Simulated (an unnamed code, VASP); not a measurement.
**One calculation of LiF, two programs**

```xyz
2
Lattice="0.0000 1.9939 2.0140 1.9939 0.0000 2.0140 1.9939 1.9939 0.0000" Properties=species:S:1:pos:R:3 pbc="T T T"
Li    0.0000    0.0000    0.0000
F     1.9939    1.9939    2.0140
```

Change from the starting cell: equal xx and yy strain of -1 %, PAW files.

Alike in both runs: task electric field gradients; functional LDA; k mesh 10 × 10 × 10; occupations fermi-dirac, width 0.03 eV; no spin polarisation.

|  | VASP | unnamed code |
| --- | --- | --- |
| version | VASP 6.6.1 | unnamed code |
| potentials or method | VASP PAW LDA potentials, release 64 (Li_sv, F) | PAW with the unnamed code's default frozen-core files, scalar-relativistic |
| plane-wave cutoff (eV) | 650 | 420 |
| valence electrons in the cell | 10 | 10 |

```tsv
	VASP	unnamed code	unnamed code less VASP
gap on the k mesh at the Fermi level (eV)	9.00	9.01	+0.011
pressure (GPa)	-6.0	-5.2	+0.78
traceless stress, the component that is largest in VASP (GPa)	-0.46	-0.45	+0.012
size of Vzz on the site where it differs most (V/Å²)	0.5	0.4	-0.08
```

LDA's correlation is that of Perdew and Zunger in VASP and of Perdew and Wang (1992) in the unnamed code.

Cost of the runs:

|  | VASP | unnamed code |
| --- | --- | --- |
| wall time | not given | 1.4 s |
| run on | 1 core | 1 thread |
| processor | Intel Xeon 8259CL | Arm Neoverse V2 |
| launch command | `mpirun -np 1 vasp_std > vasp.out` | `dft run input.yaml --threads 1 --pin off --max-ram 3072MiB --backend cpu --events-out ev --progress --plain --runs-dir out` |

Each time is that of a single run on a shared host, so it is rough. A time includes anything else that the run computed. The unnamed code was a development build.
